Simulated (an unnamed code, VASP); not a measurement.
# Ge2Sb2Te5: VASP beside the unnamed code

```xyz
9
Lattice="-4.2638 0.0000 0.0000 -2.1319 -3.6926 0.0000 0.0000 0.0000 19.5657" Properties=species:S:1:pos:R:3 pbc="T T T"
Ge    0.0000    0.0000   15.0322
Ge   -6.3957   -3.6926    3.0336
Sb   -2.1319   -1.2309   11.0609
Sb   -4.2638   -2.4617    7.0048
Te   -6.3957   -3.6926    9.0329
Te   -2.1319   -1.2309    5.2584
Te   -4.2638   -2.4617   12.8073
Te   -2.1319   -1.2309   16.4471
Te   -4.2638   -2.4617    1.6186
```

Alike in both runs: task single point; functional PBE; k mesh 11 × 11 × 3; occupations gaussian, width 0.15 eV; no spin polarisation.

```csv
,VASP,unnamed code
version,VASP 6.6.1,unnamed code
potentials or method,"VASP PAW PBE potentials, release 64 (Ge_d, Sb, Te)","scalar-relativistic, plane waves, PAW"
plane-wave cutoff (eV),520,420
valence electrons in the cell,68,138
```

|  | VASP | unnamed code | unnamed code less VASP |
| --- | --- | --- | --- |
| pressure (GPa) | -0.2 | -0.2 | +0.01 |
| traceless stress, the component that is largest in VASP (GPa) | 0.19 | 0.19 | -0.005 |
| rms of the force components (eV/Å) | 0.009 | 0.009 | -0.0003 |

Atom by atom the forces differ by 0.009 eV/Å (rms over components). VASP's potentials hold 68 valence electrons a cell and the unnamed code's 138, so a difference there can come from the potentials and not from the codes.

Neither program's run includes spin-orbit coupling.

Time and hardware:

- unnamed code: 26 s of wall time on 2 threads of an Arm Neoverse V2, started by `dft run input.yaml --threads 2 --pin off --max-ram 5120MiB --backend cpu --events-out ev --progress --plain --runs-dir out`.

Each run was timed once on a shared host, so it is rough. A run may also have computed things that aren't shown. The unnamed code was a development build. These times show the scale of the cost.
